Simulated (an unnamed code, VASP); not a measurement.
One calculation of LaS3, two programs

```
La S
1.0
     4.96876    0.00000    0.00000
    -2.48438    4.30307    0.00000
     0.00000    0.00000    5.15693
La S
1 3
Cartesian
  0.0000 0.0000 2.5785
  0.0000 2.8687 0.0000
  2.4844 1.4344 0.0000
  0.0000 0.0000 0.0000
```

Alike in both runs: functional PBE; k mesh 6 × 6 × 4; occupations gaussian, width 0.1 eV; no spin polarisation.

The unnamed code relaxed the structure, and its values are those at the end. VASP's run is a single point on that final structure, the one shown.

```csv
,VASP,unnamed code
version,VASP 6.6.1,unnamed code
potentials or method,"VASP PAW PBE potentials, release 64 (La, S)","scalar-relativistic, plane waves, PAW"
plane-wave cutoff (eV),520,420
valence electrons in the cell,29,29
```

|  | VASP | unnamed code | unnamed code less VASP |
| --- | --- | --- | --- |
| gap on the k mesh at the Fermi level (eV) | none | none | - |
| pressure (GPa) | 0.0 | 0.1 | +0.09 |

A gap of «none» marks a metal or a gap that the smearing closes.

Spin-orbit coupling is off throughout.

Time and hardware:

|  | unnamed code | VASP |
| --- | --- | --- |
| wall time | 22 s | not given |
| run on | 1 thread | 1 core |
| processor | Intel Xeon 6975P-C (Granite Rapids) | virtual AMD Turin |
| launch command | `dft run input.yaml --threads 1 --pin off --max-ram 2560MiB --backend cpu --events-out ev --progress --plain --runs-dir out` | `mpirun -np 1 vasp_std > vasp.out` |

Each run was timed once on a shared host, so it is rough. The unnamed code's time covers its whole relaxation, of 11 steps. The unnamed code was a development build.
